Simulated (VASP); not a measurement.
Input of a VASP 6.6.1 run:

The input INCAR:

```
  PREC = Accurate
  ENCUT = 500
  EDIFF = 1E-7
  ISMEAR = 0
  SIGMA = 0.1
  LREAL = False
  LASPH = True
  NELM = 120
  ALGO = Normal
  ISIF = 3
  LWAVE = False
  LCHARG = False
  GGA = PE
  IBRION = 2
  NSW = 90
  EDIFFG = -0.04
  GGA_COMPAT = False
  NELMIN = 4
```

KPOINTS

```
Automatic mesh
0
Gamma
  6 6 6
```

Contents of POSCAR:

```
TaTe
1.0
    0.0000000000      2.9306985629      2.9306985629
    2.9306985629      0.0000000000      2.9306985629
    2.9306985629      2.9306985629      0.0000000000
Ta Te
1 1
Direct
    0.0000000000      0.0000000000      0.0000000000
    0.5000000000      0.5000000000      0.5000000000
```

Potentials or basis: VASP PAW PBE potentials, release 64 (Ta_pv, Te).

Run with:

```console
$ cat potpaw_PBE.64/Ta_pv/POTCAR potpaw_PBE.64/Te/POTCAR > POTCAR
$ mpirun -np 1 vasp_std > vasp.out
```

(1) Predict the space group after relaxing (to 0.1 Å).

(2) Predict the relaxed cell.

## Answers

(1) Fm-3m (No. 225).

(2) a = 4.025 Å, b = 4.025 Å, c = 4.025 Å, α = 60.00°, β = 60.00°, γ = 60.00°.

Caveat: the highest band is partly filled, so the run has too few bands.

Time and hardware: the PBE cell relaxation behind this (2 atoms in its input) needed 29 s (wall time) on one MPI rank of Intel Xeon (Emerald Rapids). The host was shared with other jobs, which can slow a run.
